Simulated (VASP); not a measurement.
# Se (P3_221) in VASP: a series of runs, part 2 of 2

VASP 6.6.1.

### 3 Single point, PBE

File POSCAR:

```
Se
1.0
    4.3551696776      0.0000000000      0.0000000000
   -2.1775848388      3.7716875786      0.0000000000
    0.0000000000      0.0000000000      4.9494500000
Se
3
Direct
    0.2170000000      0.0000000000      0.1666666667
    0.0000000000      0.2170000000      0.8333333333
    0.7830000000      0.7830000000      0.5000000000
```

File INCAR.step1:

```
PREC = Accurate
ENCUT = 520
EDIFF = 1E-6
ISMEAR = -1
SIGMA = 0.03
LREAL = False
LASPH = True
NELM = 100
ALGO = Normal
ISIF = 2
LWAVE = False
LCHARG = True
GGA = PE
NBANDS = 16
```

File KPOINTS.step1:

```
Automatic mesh
0
Gamma
  8 8 6
```

File INCAR.step2:

```
PREC = Accurate
ENCUT = 520
EDIFF = 1E-6
ISMEAR = -5
SIGMA = 0.03
LREAL = False
LASPH = True
NELM = 100
ALGO = Normal
ISIF = 2
LWAVE = False
LCHARG = False
GGA = PE
LORBIT = 10
NBANDS = 16
NEDOS = 2001
ICHARG = 11
```

File KPOINTS.step2:

```
Automatic mesh
0
Gamma
  12 12 9
```

Potentials or basis: VASP PAW PBE potentials, release 64 (Se).

The run is started by

```
> cat potpaw_PBE.64/Se/POTCAR > POTCAR
> cp INCAR.step1 INCAR
> cp KPOINTS.step1 KPOINTS
> mpirun -np 1 vasp_std > vasp.out
> cp INCAR.step2 INCAR
> cp KPOINTS.step2 KPOINTS
> mpirun -np 1 vasp_std > vasp.out
```

OUTCAR:

```text
PREC = Accurate
   ENCUT = 520
   EDIFF = 1E-6
   ISMEAR = -5
   LREAL = False
   LASPH = True
   NELM = 100
   ISIF = 2
   GGA = PE
   LORBIT = 10
   ICHARG = 11

 ion  position               nearest neighbor table
   1  0.217  0.000  0.167-   3 2.32   2 2.32
   2  0.000  0.217  0.833-   3 2.32   1 2.32
   3  0.783  0.783  0.500-   1 2.32   2 2.32

  LATTYP: Found a hexagonal cell.
 ALAT       =     4.3551696776
 C/A-ratio  =     1.1364539998

  Lattice vectors:

 A1 = (   4.3551696776,   0.0000000000,   0.0000000000)
 A2 = (  -2.1775848388,   3.7716875786,   0.0000000000)
 A3 = (   0.0000000000,   0.0000000000,   4.9494500000)

Analysis of symmetry for initial positions (statically):
=====================================================================
 Subroutine PRICEL returns:
 Original cell was already a primitive cell.

 Routine SETGRP: Setting up the symmetry group for a
 hexagonal supercell.

 Subroutine GETGRP returns: Found  6 space group operations
 (whereof  2 operations were pure point group operations)
 out of a pool of 24 trial point group operations.

The static configuration has the point symmetry C_2 .
 The point group associated with its full space group is D_3 .

Analysis of symmetry for dynamics (positions and initial velocities):
=====================================================================
 Subroutine PRICEL returns:
 Original cell was already a primitive cell.

 Routine SETGRP: Setting up the symmetry group for a
 hexagonal supercell.

 Subroutine GETGRP returns: Found  6 space group operations
 (whereof  2 operations were pure point group operations)
 out of a pool of 24 trial point group operations.

The dynamic configuration has the point symmetry C_2 .
 The point group associated with its full space group is D_3 .

 Subroutine INISYM returns: Found  6 space group operations
 (whereof  2 operations are pure point group operations),
 and found     1 'primitive' translations

----------------------------------------------------------------------------------------

                                     Primitive cell

  volume of cell :      81.3013

  direct lattice vectors                    reciprocal lattice vectors
     4.355169678  0.000000000  0.000000000     0.229612179  0.132566653  0.000000000
    -2.177584839  3.771687579  0.000000000     0.000000000  0.265133307  0.000000000
     0.000000000  0.000000000  4.949450000     0.000000000  0.000000000  0.202042651

  length of vectors
     4.355169678  4.355169678  4.949450000     0.265133307  0.265133307  0.202042651

  position of ions in fractional coordinates (direct lattice)
     0.217000000  0.000000000  0.166666667
     0.000000000  0.217000000  0.833333333
     0.783000000  0.783000000  0.500000000

  ion indices of the primitive-cell ions
   primitive index   ion index
                 1           1
                 2           2
                 3           3

----------------------------------------------------------------------------------------

[... 23 lines left out ...]

 Found    143 irreducible k-points:

 Following reciprocal coordinates:
            Coordinates               Weight
  0.000000  0.000000  0.000000      1.000000
  0.083333 -0.000000  0.000000      6.000000
  0.166667 -0.000000  0.000000      6.000000
  0.250000 -0.000000  0.000000      6.000000
  0.333333 -0.000000  0.000000      6.000000
  0.416667 -0.000000  0.000000      6.000000
[... 16 lines left out ...]
  0.166667 -0.000000  0.111111      6.000000
  0.000000  0.166667  0.111111      6.000000
 [... further k-points ...]
   k-points           NKPTS =    143   k-points in BZ     NKDIM =    143   number of bands    NBANDS=     16
   number of dos      NEDOS =   2001   number of ions     NIONS =      3
   total plane-waves  NPLWV =  40960
   dimension x,y,z NGX =    32 NGY =   32 NGZ =   40
   dimension x,y,z NGXF=    64 NGYF=   64 NGZF=   80
   ions per type =               3
   NGX,Y,Z   is equivalent  to a cutoff of  12.22, 12.22, 13.44 a.u.
   NGXF,Y,Z  is equivalent  to a cutoff of  24.43, 24.43, 26.87 a.u.
 SYSTEM =  unknown system
   PREC   = accura    normal or accurate (medium, high low for compatibility)
   ISTART =      0    job   : 0-new  1-cont  2-samecut
   ICHARG =     11    charge: 1-file 2-atom 10-const
   ISPIN  =      1    spin polarized calculation?
   LNONCOLLINEAR =      F non collinear calculations
   LSORBIT =      F    spin-orbit coupling
   LASPH  =      T    aspherical Exc in radial PAW
   ENCUT  =  520.0 eV  38.22 Ry    6.18 a.u.   8.10  8.10  9.20*2*pi/ulx,y,z
   NELM   =    100;   NELMIN=  2; NELMDL=  0     # of ELM steps
   EDIFF  = 0.1E-05   stopping-criterion for ELM
   LREAL  =      F    real-space projection
   EDIFFG = 0.1E-04   stopping-criterion for IOM
   NSW    =      0    number of steps for IOM
   IBRION =     -1    ionic relax: 0-MD 1-quasi-New 2-CG
   NFREE  =      0    steps in history (QN), initial steepest desc. (CG)
   ISIF   =      2    stress and relaxation
   ISYM   =      2    0-nonsym 1-usesym 2-fastsym
   POTIM  = 0.5000    time-step for ionic-motion
   TEBEG  =    0.0;   TEEND  =   0.0 temperature during run
   PSTRESS=    0.0 pullay stress
   NELECT =      18.0000    total number of electrons
   NUPDOWN=      -1.0000    fix difference up-down
   EMIN   =  10.00;   EMAX   =-10.00  energy-range for DOS
   EFERMI =   0.00;   METHOD = LEGACY
   ISMEAR =    -5;   SIGMA  =   0.03  broadening in eV -4-tet -1-fermi 0-gaus
   EFERMI_NEDOS =   21; number of points for ismear=-14 and -15
   IALGO  =     38    algorithm
   IMIX   =      4    mixing-type and parameters
     AMIX     =   0.40;   BMIX     =  1.00
     AMIX_MAG =   1.60;   BMIX_MAG =  1.00
  volume/ion in A,a.u.               =      27.10       182.88
  Fermi-wavevector in a.u.,A,eV,Ry     =   0.990375  1.871538 13.345180  0.980843
  Thomas-Fermi vector in A             =   2.122041
   LORBIT       =     10    0 simple, 1 ext, 2 COOP (PROOUT), +10 PAW based schemes
   GGA     = PE    functional components
   LHFCALC =     F    Hartree Fock is set to
   AEXX    =    0.0000 exact exchange contribution
   IVDW    =     0    specifies the selected vdW correction
   LEPSILON=     F    determine dielectric tensor
   LRPA    =     F    only Hartree local field effects (RPA)
 non-spin polarized calculation
 Fermi weights with tetrahedron method with Bloechl corrections
  energy-cutoff  :      520.00
  volume of cell :       81.30
 maximum number of plane-waves:      2210

 number of electron      17.9999997 magnetization

 Free energy of the ion-electron system (eV)
  ---------------------------------------------------
  ext. energy  EPLUGINS =         0.00000000
  ---------------------------------------------------
  free energy    TOTEN  =       -10.36918221 eV

  energy without entropy =      -10.36918221  energy(sigma->0) =      -10.36918221

 E-fermi :   2.7552     XC(G=0):  -8.8321

 val. band max:        2.7494410092   @ k =   0.4167   0.0833   0.4444
 cond. band min:       3.8580267250   @ k =   0.3333   0.3333   0.4444
 fundamental gap:      1.1085857158
 Fermi energy:         2.7552279686

 k-point     1 :       0.0000    0.0000    0.0000
  band No.  band energies     occupation
      1     -13.3915      2.00000
      2      -9.0792      2.00000
      3      -9.0792      2.00000
      4      -1.2327      2.00000
      5      -1.2327      2.00000
      6      -1.0290      2.00000
[... 433 lines left out ...]
      3      -8.3901      2.00000
      4      -1.9665      2.00000
      5      -1.4965      2.00000
      6      -0.8134      2.00000
[... 8 lines left out ...]
     15      10.3480      0.00000
     16      10.5768      0.00000

 [... further k-points ...]
[... 5 lines left out ...]
  --------------------------------------------------------------------------------------
  -------------------------------------------------------------------------------------
  Total        2.4100525      2.4100525      3.8605554      0.0000000      0.0000000      0.0000000
  in kB       47.4940658     47.4940658     76.0786219      0.0000000      0.0000000      0.0000000
  external PRESSURE =      57.0222512 kB  Pullay stress =       0.0000000 kB

 VOLUME and BASIS-vectors are now :
 -----------------------------------------------------------------------------
  energy-cutoff  :      520.00
  volume of cell :       81.30
      direct lattice vectors                 reciprocal lattice vectors
     4.355169678  0.000000000  0.000000000     0.229612179  0.132566653  0.000000000
    -2.177584839  3.771687579  0.000000000     0.000000000  0.265133307  0.000000000
     0.000000000  0.000000000  4.949450000     0.000000000  0.000000000  0.202042651

 POSITION                                       TOTAL-FORCE (eV/Angst)
 -----------------------------------------------------------------------------------
      0.94507      0.00000      0.82491         1.190257      0.000000     -0.000000
     -0.47254      0.81846      4.12454        -0.595128      1.030793      0.000000
      1.70505      2.95323      2.47472        -0.595128     -1.030793      0.000000
 -----------------------------------------------------------------------------------
    total drift:                               -0.000022     -0.000037     -0.000000

  FREE ENERGIE OF THE ION-ELECTRON SYSTEM (eV)
  ---------------------------------------------------
  free  energy   TOTEN  =       -10.3691822114 eV

  energy  without entropy=      -10.3691822114  energy(sigma->0) =      -10.36918221

 total charge

# of ion       s       p       d       tot
------------------------------------------
    1        1.510   2.215   0.066   3.791
    2        1.510   2.215   0.066   3.791
    3        1.510   2.215   0.066   3.791
--------------------------------------------------
tot          4.529   6.644   0.198  11.372
```

It took 1.8 min on 1 thread of Intel Xeon Platinum 8259CL at 2.50GHz (Skylake/Cascade Lake), shared host; peak memory 0.29 GiB.

What came out:

```yaml
Valence_electrons_inside_the_program's_atomic_spheres: Se 3.79
```
